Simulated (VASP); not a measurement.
# AlRu (Pm-3m) in VASP: relaxation of cell and atoms with LDA

Aim: the relaxation of cell and atoms of AlRu with LDA.

Program: VASP 6.6.1. These are calculated values, not measurements. Logs are shortened: lines on timing, memory, paths and dates and some standing lists are left out, and cuts for length are marked.

## 1. The cell of the first run

Symmetry: Pm-3m, No. 221, cubic system. Conventional cell: a = 2.992 Å, b = 2.992 Å, c = 2.992 Å, α = 90.00°, β = 90.00°, γ = 90.00°. Al (site symmetry m-3m) has 8 Ru at 2.59 Å and 6 Al at 2.99 Å within 3.4 Å. Ru (site symmetry m-3m) has 8 Al at 2.59 Å and 6 Ru at 2.99 Å within 3.4 Å.

## 2. Relaxation of cell and atoms, LDA

Contents of INCAR:

```
SYSTEM = AlRu
PREC = Accurate
ENCUT = 500
EDIFF = 1E-7
ISMEAR = 0
SIGMA = 0.1
LREAL = .FALSE.
LASPH = .TRUE.
NELM = 120
ALGO = Normal
ISIF = 3
LWAVE = .FALSE.
LCHARG = .FALSE.
IBRION = 2
NSW = 60
EDIFFG = -0.03
GGA_COMPAT = .FALSE.
NELMIN = 4
```

Contents of KPOINTS:

```
regular mesh
0
G
  9 9 9
  0 0 0
```

Contents of POSCAR:

```
AlRu
1.0
    2.9916000000      0.0000000000      0.0000000000
    0.0000000000      2.9916000000      0.0000000000
    0.0000000000      0.0000000000      2.9916000000
Al Ru
1 1
Direct
    0.0000000000      0.0000000000      0.0000000000
    0.5000000000      0.5000000000      0.5000000000
```

Potentials or basis: VASP PAW LDA potentials, release 64 (Al, Ru_pv).

Launch:

```
$ cat potpaw_LDA.64/Al/POTCAR potpaw_LDA.64/Ru_pv/POTCAR > POTCAR
$ mpirun -np 1 vasp_std > vasp.out
```

OUTCAR:

```text
SYSTEM = AlRu
   PREC = Accurate
   ENCUT = 500
   EDIFF = 1E-7
   ISMEAR = 0
   LREAL = .FALSE.
   LASPH = .TRUE.
   NELM = 120
   ISIF = 3
   IBRION = 2
   NSW = 60
   EDIFFG = -0.03
   NELMIN = 4

 ion  position               nearest neighbor table
   1  0.000  0.000  0.000-   2 2.59   2 2.59   2 2.59   2 2.59   2 2.59   2 2.59   2 2.59   2 2.59

   2  0.500  0.500  0.500-   1 2.59   1 2.59   1 2.59   1 2.59   1 2.59   1 2.59   1 2.59   1 2.59

  LATTYP: Found a simple cubic cell.
 ALAT       =     2.9916000000

  Lattice vectors:

 A1 = (   2.9916000000,   0.0000000000,   0.0000000000)
 A2 = (   0.0000000000,   2.9916000000,   0.0000000000)
 A3 = (   0.0000000000,   0.0000000000,   2.9916000000)

Analysis of symmetry for initial positions (statically):
=====================================================================
 Subroutine PRICEL returns:
 Original cell was already a primitive cell.

 Routine SETGRP: Setting up the symmetry group for a
 simple cubic supercell.

 Subroutine GETGRP returns: Found 48 space group operations
 (whereof 48 operations were pure point group operations)
 out of a pool of 48 trial point group operations.

The static configuration has the point symmetry O_h .

Analysis of symmetry for dynamics (positions and initial velocities):
=====================================================================
 Subroutine PRICEL returns:
 Original cell was already a primitive cell.

 Routine SETGRP: Setting up the symmetry group for a
 simple cubic supercell.

 Subroutine GETGRP returns: Found 48 space group operations
 (whereof 48 operations were pure point group operations)
 out of a pool of 48 trial point group operations.

The dynamic configuration has the point symmetry O_h .

 Subroutine INISYM returns: Found 48 space group operations
 (whereof 48 operations are pure point group operations),
 and found     1 'primitive' translations

----------------------------------------------------------------------------------------

                                     Primitive cell

  volume of cell :      26.7738

  direct lattice vectors                    reciprocal lattice vectors
     2.991600000  0.000000000  0.000000000     0.334269287  0.000000000  0.000000000
     0.000000000  2.991600000  0.000000000     0.000000000  0.334269287  0.000000000
     0.000000000  0.000000000  2.991600000     0.000000000  0.000000000  0.334269287

  length of vectors
     2.991600000  2.991600000  2.991600000     0.334269287  0.334269287  0.334269287

  position of ions in fractional coordinates (direct lattice)
     0.000000000  0.000000000  0.000000000
     0.500000000  0.500000000  0.500000000

  ion indices of the primitive-cell ions
   primitive index   ion index
                 1           1
                 2           2

----------------------------------------------------------------------------------------

 KPOINTS: regular mesh

Automatic generation of k-mesh.
 Grid dimensions read from file:
 generate k-points for:    9    9    9

 Generating k-lattice:

  Cartesian coordinates                     Fractional coordinates (reciprocal lattice)
     0.037141032  0.000000000  0.000000000     0.111111111  0.000000000  0.000000000
     0.000000000  0.037141032  0.000000000     0.000000000  0.111111111  0.000000000
     0.000000000  0.000000000  0.037141032     0.000000000  0.000000000  0.111111111

  Length of vectors
     0.037141032  0.037141032  0.037141032

  Shift w.r.t. Gamma in fractional coordinates (k-lattice)
     0.000000000  0.000000000  0.000000000

 Subroutine IBZKPT returns following result:
 ===========================================

 Found     35 irreducible k-points:

 Following reciprocal coordinates:
            Coordinates               Weight
  0.000000  0.000000  0.000000      1.000000
  0.111111  0.000000  0.000000      6.000000
  0.222222  0.000000  0.000000      6.000000
  0.333333  0.000000  0.000000      6.000000
  0.444444  0.000000  0.000000      6.000000
  0.111111  0.111111  0.000000     12.000000
[... 16 lines left out ...]
  0.333333  0.333333  0.111111     24.000000
  0.444444  0.333333  0.111111     48.000000
 [... further k-points ...]
   k-points           NKPTS =     35   k-points in BZ     NKDIM =     35   number of bands    NBANDS=     12
   number of dos      NEDOS =    301   number of ions     NIONS =      2
   total plane-waves  NPLWV =  13824
   dimension x,y,z NGX =    24 NGY =   24 NGZ =   24
   dimension x,y,z NGXF=    48 NGYF=   48 NGZF=   48
   ions per type =               1   1
   NGX,Y,Z   is equivalent  to a cutoff of  13.34, 13.34, 13.34 a.u.
   NGXF,Y,Z  is equivalent  to a cutoff of  26.67, 26.67, 26.67 a.u.
 SYSTEM =  AlRu
   PREC   = accura    normal or accurate (medium, high low for compatibility)
   ISTART =      0    job   : 0-new  1-cont  2-samecut
   ICHARG =      2    charge: 1-file 2-atom 10-const
   ISPIN  =      1    spin polarized calculation?
   LNONCOLLINEAR =      F non collinear calculations
   LSORBIT =      F    spin-orbit coupling
   LASPH  =      T    aspherical Exc in radial PAW
   ENCUT  =  500.0 eV  36.75 Ry    6.06 a.u.   5.45  5.45  5.45*2*pi/ulx,y,z
   NELM   =    120;   NELMIN=  4; NELMDL= -5     # of ELM steps
   EDIFF  = 0.1E-06   stopping-criterion for ELM
   LREAL  =      F    real-space projection
   EDIFFG = -.3E-01   stopping-criterion for IOM
   NSW    =     60    number of steps for IOM
   IBRION =      2    ionic relax: 0-MD 1-quasi-New 2-CG
   NFREE  =      1    steps in history (QN), initial steepest desc. (CG)
   ISIF   =      3    stress and relaxation
   ISYM   =      2    0-nonsym 1-usesym 2-fastsym
   POTIM  = 0.5000    time-step for ionic-motion
   TEBEG  =    0.0;   TEEND  =   0.0 temperature during run
   PSTRESS=    0.0 pullay stress
   NELECT =      17.0000    total number of electrons
   NUPDOWN=      -1.0000    fix difference up-down
   EMIN   =  10.00;   EMAX   =-10.00  energy-range for DOS
   EFERMI =   0.00;   METHOD = LEGACY
   ISMEAR =     0;   SIGMA  =   0.10  broadening in eV -4-tet -1-fermi 0-gaus
   EFERMI_NEDOS =   21; number of points for ismear=-14 and -15
   IALGO  =     38    algorithm
   IMIX   =      4    mixing-type and parameters
     AMIX     =   0.40;   BMIX     =  1.00
     AMIX_MAG =   1.60;   BMIX_MAG =  1.00
  volume/ion in A,a.u.               =      13.39        90.34
  Fermi-wavevector in a.u.,A,eV,Ry     =   1.407087  2.659009 26.938090  1.979894
  Thomas-Fermi vector in A             =   2.529382
   LORBIT       =      0    0 simple, 1 ext, 2 COOP (PROOUT), +10 PAW based schemes
   GGA     = CA    functional components
   LHFCALC =     F    Hartree Fock is set to
   AEXX    =    0.0000 exact exchange contribution
   IVDW    =     0    specifies the selected vdW correction
   LEPSILON=     F    determine dielectric tensor
   LRPA    =     F    only Hartree local field effects (RPA)
 conjugate gradient relaxation of ions
 non-spin polarized calculation
 Gauss-broadening in eV      SIGMA  =   0.10
  energy-cutoff  :      500.00
  volume of cell :       26.77
 maximum number of plane-waves:       697
 NGX is ok and might be reduce to    24

--------------------------------------- Ionic step        1  -------------------------------------------

 number of electron      16.9999995 magnetization

 Free energy of the ion-electron system (eV)
  ---------------------------------------------------
  ext. energy  EPLUGINS =         0.00000000
  ---------------------------------------------------
  free energy    TOTEN  =       -16.16246230 eV

  energy without entropy =      -16.15296710  energy(sigma->0) =      -16.15771470

------------------------ aborting loop because EDIFF is reached ----------------------------------------

  FORCE on cell =-STRESS in cart. coord.  units (eV):
  Direction    XX          YY          ZZ          XY          YZ          ZX
  --------------------------------------------------------------------------------------
  -------------------------------------------------------------------------------------
  Total       -1.2829483     -1.2829483     -1.2829483     -0.0000000      0.0000000      0.0000000
  in kB      -76.7731145    -76.7731145    -76.7731145     -0.0000000      0.0000000      0.0000000
  external PRESSURE =     -76.7731145 kB  Pullay stress =       0.0000000 kB
[... 57 lines left out ...]
  energy  without entropy=      -16.1099712379  energy(sigma->0) =      -16.11430393

--------------------------------------- Ionic step        3  -------------------------------------------

 number of electron      16.9999998 magnetization

 Free energy of the ion-electron system (eV)
  ---------------------------------------------------
  ext. energy  EPLUGINS =         0.00000000
  ---------------------------------------------------
  free energy    TOTEN  =       -16.18579596 eV

  energy without entropy =      -16.17663820  energy(sigma->0) =      -16.18121708

 E-fermi :  10.9364     XC(G=0): -12.9766

 val. band max:       10.9339304327   @ k =   0.4444   0.4444   0.1111
 cond. band min:      10.9383875201   @ k =   0.4444   0.1111   0.1111
 fundamental gap:      0.0044570874
 Fermi energy:        10.9363842184

 k-point     1 :       0.0000    0.0000    0.0000
  band No.  band energies     occupation
      1     -30.5868      2.00000
      2     -30.5868      2.00000
      3     -30.5868      2.00000
      4       1.1549      2.00000
      5       7.2272      2.00000
      6       7.2272      2.00000
      7      11.1943      0.00027
      8      11.1943      0.00027
      9      11.1943      0.00027
     10      17.2140      0.00000
     11      17.2140      0.00000
     12      17.2140      0.00000
[... 331 lines left out ...]
 k-point    24 :       0.4444    0.3333    0.1111
  band No.  band energies     occupation
      1     -30.7959      2.00000
      2     -30.7388      2.00000
      3     -30.5778      2.00000
      4       5.0223      2.00000
      5       7.1219      2.00000
      6       8.4025      2.00000
      7       8.9980      2.00000
      8      10.2430      2.00000
      9      10.7117      1.99851
     10      13.3494      0.00000
     11      17.3198      0.00000
     12      18.4647      0.00000

 [... further k-points ...]

------------------------ aborting loop because EDIFF is reached ----------------------------------------

  FORCE on cell =-STRESS in cart. coord.  units (eV):
  Direction    XX          YY          ZZ          XY          YZ          ZX
  --------------------------------------------------------------------------------------
  -------------------------------------------------------------------------------------
  Total       -0.0233391     -0.0233391     -0.0233391     -0.0000000     -0.0000000      0.0000000
  in kB       -1.4466915     -1.4466915     -1.4466915     -0.0000000     -0.0000000      0.0000000
  external PRESSURE =      -1.4466915 kB  Pullay stress =       0.0000000 kB
[... 17 lines left out ...]
  FREE ENERGIE OF THE ION-ELECTRON SYSTEM (eV)
  ---------------------------------------------------
  free  energy   TOTEN  =       -16.1857959625 eV

  energy  without entropy=      -16.1766381966  energy(sigma->0) =      -16.18121708

 reached required accuracy - stopping structural energy minimisation
```

Run time: 12 s. Hardware: 1 thread of Intel Xeon (Emerald Rapids), shared host; peak memory 0.14 GiB.

Results:

```
Free energy                           : -16.1858 eV
Relaxed volume                        : 12.92 Å³/atom
Relaxed cell                          : a = 2.957 Å, b = 2.957 Å, c = 2.957 Å, α = 90.00°, β = 90.00°, γ = 90.00°
Space group after relaxing (to 0.1 Å) : Pm-3m (No. 221)
Energy gained by relaxing             : 11.7 meV/atom
Ionic steps                           : 3
Pressure after relaxing               : -0.1 GPa
Band gap on the k mesh                : zero (an odd number of electrons rules out a gap without spin polarisation)
```

The path:
| step | energy change (eV) | largest force (eV/Å) | pressure (GPa) | volume (Å³) |
| --- | --- | --- | --- | --- |
| 1 | 0.0000 | 0.0000 | -7.68 | 26.77 |
| 2 | 0.0438 | 0.0000 | 15.46 | 24.36 |
| 3 | -0.0233 | 0.0000 | -0.14 | 25.85 |

Final structure:
```xyz
2
Lattice="2.9567 0.0000 0.0000 0.0000 2.9567 0.0000 0.0000 0.0000 2.9567" Properties=species:S:1:pos:R:3 pbc="T T T"
Al    0.0000    0.0000    0.0000
Ru    1.4783    1.4783    1.4783
```
